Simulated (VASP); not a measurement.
Runs of VASP 6.6.1 on TePt. The structure is that of space group P6_3/mmc (No. 194), or close to it. The cells are those of the table. 

| fixed moment (μB) | cell | pressure (GPa) | moment (μB) |
| --- | --- | --- | --- |
| 0.125 | a = 4.142, b = 4.142, c = 5.430 Å, angles 90.0, 90.0, 120.0°, 4 atoms | 7.0 | 0.13 |
| 0.875 | a = 4.142, b = 4.142, c = 5.430 Å, angles 90.0, 90.0, 120.0°, 4 atoms | (a) | 0.88 |
| 0.375 | a = 4.142, b = 4.142, c = 5.430 Å, angles 90.0, 90.0, 120.0°, 4 atoms | 7.0 | 0.38 |
| 0.875 | a = 4.360, b = 4.360, c = 5.716 Å, angles 90.0, 90.0, 120.0°, 4 atoms | -11.9 | 0.87 |
| 0.625 | a = 4.142, b = 4.142, c = 5.430 Å, angles 90.0, 90.0, 120.0°, 4 atoms | 7.1 | 0.62 |
| 0.375 | a = 4.307, b = 4.307, c = 5.647 Å, angles 90.0, 90.0, 120.0°, 4 atoms | -9.0 | 0.37 |
| 0.5 | a = 4.360, b = 4.360, c = 5.716 Å, angles 90.0, 90.0, 120.0°, 4 atoms | (b) | 0.50 |
| 0.625 | a = 4.254, b = 4.254, c = 5.576 Å, angles 90.0, 90.0, 120.0°, 4 atoms | -4.8 | 0.63 |

Alike in all rows: task single point; level LDA; potentials or basis VASP PAW LDA potentials, release 64 (Te, Pt); spin collinear; k mesh 12 × 12 × 8; cutoff (eV) 520; smearing gaussian 0.15 eV.

Question: Fill in the values left out.

Answer: (a) 7.3; (b) -12.2.

Caveats: the total moment is fixed, so each spin has its own Fermi level and the state may be an excited one; the cell stands under pressure (at least some runs); the cell stands under tension (at least some runs).

Run times: 8 timed runs behind this (LDA single point; inputs of 4 atoms) took 2.4 to 8.5 min of wall time each (median 5.2 min), on one MPI rank of various AMD EPYC and Intel Xeon processors. Launch command: `mpirun -np 1 vasp_std > vasp.out`. The hosts were shared, so the times are rough.
